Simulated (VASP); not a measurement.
# BeSiSb2: single point with r2SCAN

BeSiSb2:

```
Be Sb Si
1.0
     4.12185    0.00000    0.00000
     0.00000    4.12185    0.00000
     0.00000    0.00000    5.77921
Be Sb Si
1 2 1
Direct
  0.00000 0.00000 0.00000
  0.00000 0.50000 0.22621
  0.50000 0.00000 0.77379
  0.50000 0.50000 0.50000
```

```yaml
Program: VASP 6.6.1
Task: single point
Functional: r2SCAN
Potentials_or_basis: VASP PAW PBE potentials, release 64 (Be, Sb, Si)
Cutoff: 660 eV
k_mesh: 4 × 4 × 4
Occupations: fermi-dirac, width 0.02 eV
Spin: no spin polarisation
Dipole_correction: no
Further_INCAR_settings: ALGO = Normal; EDIFF = 1e-06; NBANDS = 16
```

* Pressure: 0.4 GPa
* Largest force: 0.029 eV/Å
* Band gap on the k mesh: 0.07 eV (least direct gap 0.57 eV)

Forces on the atoms (eV/Å):
```
Be   0.000  0.000  0.000
Sb   0.000  0.000 -0.029
Sb   0.000  0.000  0.029
Si   0.000  0.000  0.000
```

Stress tensor (GPa, compression positive):
```
 0.64  0.00  0.00
 0.00  0.64  0.00
 0.00  0.00 -0.05
```

Levels at points of the mesh, in eV from the valence-band top:
```csv
k point,band 6,band 7,band 8,band 9,band 10,band 11
"(0.00, 0.00, 0.00)",-0.24,0.00,0.00,0.57,1.20,2.51
"(0.50, 0.00, 0.00)",-3.44,-2.10,-0.99,1.71,3.63,3.84
"(0.50, 0.50, 0.00)",-3.07,-3.07,-2.13,0.07,1.12,1.12
"(0.00, 0.00, 0.50)",-2.48,-1.70,-1.70,1.03,1.35,3.54
"(0.50, 0.00, 0.50)",-1.79,-0.92,-0.89,0.33,2.75,2.98
"(0.50, 0.50, 0.50)",-3.75,-3.75,-3.19,3.59,3.98,3.98
```

Run time: 2.1 min on 1 thread of Intel Xeon 8481C, with other jobs on the host, peak memory 0.27 GiB.

Caveat: semilocal functionals underestimate gaps, and a narrow one can read as zero; the PAW data sets were made with another functional, which shifts forces and pressure a little; spin-orbit coupling is left out, which moves the levels of the heavy elements. A k mesh can miss the band edges.
